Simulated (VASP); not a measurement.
# ZrTa3N4 in VASP: notebook, part 2 of 2

VASP 6.6.1. The steps go on from the part before.

### 4 Single point, PBE

This run uses another cell than the first one, of 14.32 Å³/atom.

File INCAR:

```
SYSTEM = ZrTa3N4
  ALGO = Normal
  EDIFF = 1E-6
  ENCUT = 600
  GGA = PE
  GGA_COMPAT = .FALSE.
  ISIF = 2
  ISMEAR = 0
  LASPH = .TRUE.
  LCHARG = .FALSE.
  LREAL = .FALSE.
  LWAVE = .FALSE.
  NBANDS = 42
  NELM = 120
  PREC = Accurate
  SIGMA = 0.15
```

File KPOINTS:

```
k-points
0
G
  3 3 3
  0 0 0
```

File POSCAR:

```
ZrTa3N4
1.0
    4.8566994046      0.0000000000      0.0000000000
    0.0000000000      4.8566994046      0.0000000000
    0.0000000000      0.0000000000      4.8566994046
Zr Ta N
1 3 4
Direct
    0.0000000000      0.0000000000      0.0000000000
    0.5000000000      0.0000000000      0.0000000000
    0.0000000000      0.5000000000      0.0000000000
    0.0000000000      0.0000000000      0.5000000000
    0.5000000000      0.5000000000      0.5000000000
    0.0000000000      0.5000000000      0.5000000000
    0.5000000000      0.0000000000      0.5000000000
    0.5000000000      0.5000000000      0.0000000000
```

Potentials or basis: VASP PAW PBE potentials, release 64 (Zr_sv, Ta_pv, N).

On the command line:

```bash
> cat potpaw_PBE.64/Zr_sv/POTCAR potpaw_PBE.64/Ta_pv/POTCAR potpaw_PBE.64/N/POTCAR > POTCAR
> mpirun -np 1 vasp_std > vasp.out
```

OUTCAR:

```text
SYSTEM = ZrTa3N4
   EDIFF = 1E-6
   ENCUT = 600
   GGA = PE
   ISIF = 2
   ISMEAR = 0
   LASPH = .TRUE.
   LREAL = .FALSE.
   NELM = 120
   PREC = Accurate

 ion  position               nearest neighbor table
   1  0.000  0.000  0.000-   2 2.43   3 2.43   4 2.43   4 2.43   3 2.43   2 2.43
   2  0.500  0.000  0.000-   1 2.43   7 2.43   8 2.43   7 2.43   8 2.43   1 2.43   3 3.43   3 3.43
                             4 3.43   4 3.43   3 3.43   4 3.43   4 3.43   3 3.43
   3  0.000  0.500  0.000-   1 2.43   6 2.43   8 2.43   6 2.43   1 2.43   8 2.43   2 3.43   4 3.43
                             2 3.43   4 3.43   4 3.43   2 3.43   4 3.43   2 3.43
   4  0.000  0.000  0.500-   1 2.43   6 2.43   7 2.43   1 2.43   6 2.43   7 2.43   2 3.43   3 3.43
                             3 3.43   3 3.43   3 3.43   2 3.43   2 3.43   2 3.43
   5  0.500  0.500  0.500-
   6  0.000  0.500  0.500-   3 2.43   4 2.43   3 2.43   4 2.43
   7  0.500  0.000  0.500-   2 2.43   4 2.43   2 2.43   4 2.43
   8  0.500  0.500  0.000-   2 2.43   3 2.43   2 2.43   3 2.43

  LATTYP: Found a simple cubic cell.
 ALAT       =     4.8566994046

  Lattice vectors:

 A1 = (   4.8566994046,   0.0000000000,   0.0000000000)
 A2 = (   0.0000000000,   4.8566994046,   0.0000000000)
 A3 = (   0.0000000000,   0.0000000000,   4.8566994046)

Analysis of symmetry for initial positions (statically):
=====================================================================
 Subroutine PRICEL returns:
 Original cell was already a primitive cell.

 Routine SETGRP: Setting up the symmetry group for a
 simple cubic supercell.

 Subroutine GETGRP returns: Found 48 space group operations
 (whereof 48 operations were pure point group operations)
 out of a pool of 48 trial point group operations.

The static configuration has the point symmetry O_h .

Analysis of symmetry for dynamics (positions and initial velocities):
=====================================================================
 Subroutine PRICEL returns:
 Original cell was already a primitive cell.

 Routine SETGRP: Setting up the symmetry group for a
 simple cubic supercell.

 Subroutine GETGRP returns: Found 48 space group operations
 (whereof 48 operations were pure point group operations)
 out of a pool of 48 trial point group operations.

The dynamic configuration has the point symmetry O_h .

 Subroutine INISYM returns: Found 48 space group operations
 (whereof 48 operations are pure point group operations),
 and found     1 'primitive' translations

----------------------------------------------------------------------------------------

                                     Primitive cell

  volume of cell :     114.5575

  direct lattice vectors                    reciprocal lattice vectors
     4.856699405  0.000000000  0.000000000     0.205901152  0.000000000  0.000000000
     0.000000000  4.856699405  0.000000000     0.000000000  0.205901152  0.000000000
     0.000000000  0.000000000  4.856699405     0.000000000  0.000000000  0.205901152

  length of vectors
     4.856699405  4.856699405  4.856699405     0.205901152  0.205901152  0.205901152

  position of ions in fractional coordinates (direct lattice)
     0.000000000  0.000000000  0.000000000
     0.500000000  0.000000000  0.000000000
     0.000000000  0.500000000  0.000000000
     0.000000000  0.000000000  0.500000000
[... 46 lines left out ...]
  0.333333  0.333333  0.000000     12.000000
  0.333333  0.333333  0.333333      8.000000
   k-points           NKPTS =      4   k-points in BZ     NKDIM =      4   number of bands    NBANDS=     42
   number of dos      NEDOS =    301   number of ions     NIONS =      8
   total plane-waves  NPLWV =  64000
   dimension x,y,z NGX =    40 NGY =   40 NGZ =   40
   dimension x,y,z NGXF=    80 NGYF=   80 NGZF=   80
   ions per type =               1   3   4
   NGX,Y,Z   is equivalent  to a cutoff of  13.69, 13.69, 13.69 a.u.
   NGXF,Y,Z  is equivalent  to a cutoff of  27.38, 27.38, 27.38 a.u.
 SYSTEM =  ZrTa3N4
   PREC   = accura    normal or accurate (medium, high low for compatibility)
   ISTART =      0    job   : 0-new  1-cont  2-samecut
   ICHARG =      2    charge: 1-file 2-atom 10-const
   ISPIN  =      1    spin polarized calculation?
   LNONCOLLINEAR =      F non collinear calculations
   LSORBIT =      F    spin-orbit coupling
   LASPH  =      T    aspherical Exc in radial PAW
   ENCUT  =  600.0 eV  44.10 Ry    6.64 a.u.   9.70  9.70  9.70*2*pi/ulx,y,z
   NELM   =    120;   NELMIN=  2; NELMDL= -5     # of ELM steps
   EDIFF  = 0.1E-05   stopping-criterion for ELM
   LREAL  =      F    real-space projection
   EDIFFG = 0.1E-04   stopping-criterion for IOM
   NSW    =      0    number of steps for IOM
   IBRION =     -1    ionic relax: 0-MD 1-quasi-New 2-CG
   NFREE  =      0    steps in history (QN), initial steepest desc. (CG)
   ISIF   =      2    stress and relaxation
   ISYM   =      2    0-nonsym 1-usesym 2-fastsym
   POTIM  = 0.5000    time-step for ionic-motion
   TEBEG  =    0.0;   TEEND  =   0.0 temperature during run
   PSTRESS=    0.0 pullay stress
   NELECT =      65.0000    total number of electrons
   NUPDOWN=      -1.0000    fix difference up-down
   EMIN   =  10.00;   EMAX   =-10.00  energy-range for DOS
   EFERMI =   0.00;   METHOD = LEGACY
   ISMEAR =     0;   SIGMA  =   0.15  broadening in eV -4-tet -1-fermi 0-gaus
   EFERMI_NEDOS =   21; number of points for ismear=-14 and -15
   IALGO  =     38    algorithm
   IMIX   =      4    mixing-type and parameters
     AMIX     =   0.40;   BMIX     =  1.00
     AMIX_MAG =   1.60;   BMIX_MAG =  1.00
  volume/ion in A,a.u.               =      14.32        96.63
  Fermi-wavevector in a.u.,A,eV,Ry     =   1.355308  2.561161 24.992001  1.836860
  Thomas-Fermi vector in A             =   2.482407
   LORBIT       =      0    0 simple, 1 ext, 2 COOP (PROOUT), +10 PAW based schemes
   GGA     = PE    functional components
   LHFCALC =     F    Hartree Fock is set to
   AEXX    =    0.0000 exact exchange contribution
   IVDW    =     0    specifies the selected vdW correction
   LEPSILON=     F    determine dielectric tensor
   LRPA    =     F    only Hartree local field effects (RPA)
 non-spin polarized calculation
 Gauss-broadening in eV      SIGMA  =   0.15
  energy-cutoff  :      600.00
  volume of cell :      114.56
 maximum number of plane-waves:      3887
 NGX is ok and might be reduce to    40

 number of electron      65.0000005 magnetization

 Free energy of the ion-electron system (eV)
  ---------------------------------------------------
  ext. energy  EPLUGINS =         0.00000000
  ---------------------------------------------------
  free energy    TOTEN  =       -62.95320420 eV

  energy without entropy =      -62.86462817  energy(sigma->0) =      -62.90891619

 E-fermi :   5.5286     XC(G=0): -11.6653

 val. band max:        5.4073483352   @ k =   0.3333   0.0000   0.0000
 cond. band min:       5.5562748600   @ k =   0.3333   0.3333   0.0000
 fundamental gap:      0.1489265248
 Fermi energy:         5.5286011064

 k-point     1 :       0.0000    0.0000    0.0000
  band No.  band energies     occupation
      1     -40.9382      2.00000
      2     -29.7359      2.00000
      3     -29.7359      2.00000
      4     -29.7359      2.00000
      5     -29.5976      2.00000
      6     -29.5976      2.00000
[... 169 lines left out ...]
     41       7.7689      0.00000
     42       8.0239      0.00000

------------------------ aborting loop because EDIFF is reached ----------------------------------------

  FORCE on cell =-STRESS in cart. coord.  units (eV):
  Direction    XX          YY          ZZ          XY          YZ          ZX
  --------------------------------------------------------------------------------------
  -------------------------------------------------------------------------------------
  Total        0.0565777      0.0565777      0.0565777     -0.0000000      0.0000000     -0.0000000
  in kB        0.7912834      0.7912834      0.7912834     -0.0000000      0.0000000     -0.0000000
  external PRESSURE =       0.7912834 kB  Pullay stress =       0.0000000 kB

 VOLUME and BASIS-vectors are now :
 -----------------------------------------------------------------------------
  energy-cutoff  :      600.00
  volume of cell :      114.56
      direct lattice vectors                 reciprocal lattice vectors
     4.856699405  0.000000000  0.000000000     0.205901152  0.000000000  0.000000000
     0.000000000  4.856699405  0.000000000     0.000000000  0.205901152  0.000000000
     0.000000000  0.000000000  4.856699405     0.000000000  0.000000000  0.205901152

 POSITION                                       TOTAL-FORCE (eV/Angst)
 -----------------------------------------------------------------------------------
      0.00000      0.00000      0.00000         0.000000      0.000000      0.000000
      2.42835      0.00000      0.00000         0.000000      0.000000      0.000000
      0.00000      2.42835      0.00000         0.000000      0.000000      0.000000
      0.00000      0.00000      2.42835         0.000000      0.000000      0.000000
      2.42835      2.42835      2.42835         0.000000      0.000000      0.000000
      0.00000      2.42835      2.42835         0.000000      0.000000      0.000000
      2.42835      0.00000      2.42835         0.000000      0.000000      0.000000
      2.42835      2.42835      0.00000         0.000000      0.000000      0.000000
 -----------------------------------------------------------------------------------
    total drift:                                0.000000      0.000000      0.000000

  FREE ENERGIE OF THE ION-ELECTRON SYSTEM (eV)
  ---------------------------------------------------
  free  energy   TOTEN  =       -62.9532042036 eV

  energy  without entropy=      -62.8646281732  energy(sigma->0) =      -62.90891619
```

It took 92 s on 1 thread of Intel Xeon 8481C, shared host; peak memory 0.25 GiB.

Results:

```yaml
Free_energy: -62.9532 eV
Pressure: 0.1 GPa
Band_gap_on_the_k_mesh: zero (an odd number of electrons rules out a gap without spin polarisation)
```

Caveat: the k points lie up to 0.43 Å⁻¹ apart, too coarse for converged energies and pressures of a metal; spin-orbit coupling is left out, which moves the levels of the heavy elements; an odd number of electrons without spin polarisation forces a metal; a magnetic or distorted state may lie lower.

### 5 Summary

```csv
task,cell,gap on the mesh (eV),pressure (GPa)
relaxation of cell and atoms,"relaxed from a = 4.529 Å, 8 atoms, atomic positions A",none,-0.4
single point,"a = 4.465 Å, angles 88.8°, 8 atoms, atomic positions A",none,0.3
single point,"a = 4.857 Å, 8 atoms, atomic positions B",none,0.1
```

Alike in all rows: level PBE; potentials or basis VASP PAW PBE potentials, release 64 (Zr_sv, Ta_pv, N); no spin polarisation; k mesh 3 × 3 × 3; cutoff (eV) 600; smearing gaussian 0.15 eV.

Caveats: all runs use coarse meshes; spin-orbit coupling is left out, which moves the levels of the heavy elements; an odd number of electrons without spin polarisation forces a metal; a magnetic or distorted state may lie lower.

Total energies depend on the potentials used, so only differences within one code and one set of settings carry meaning.

The gap in the log of VASP goes by the Fermi energy; the results here count the filled bands.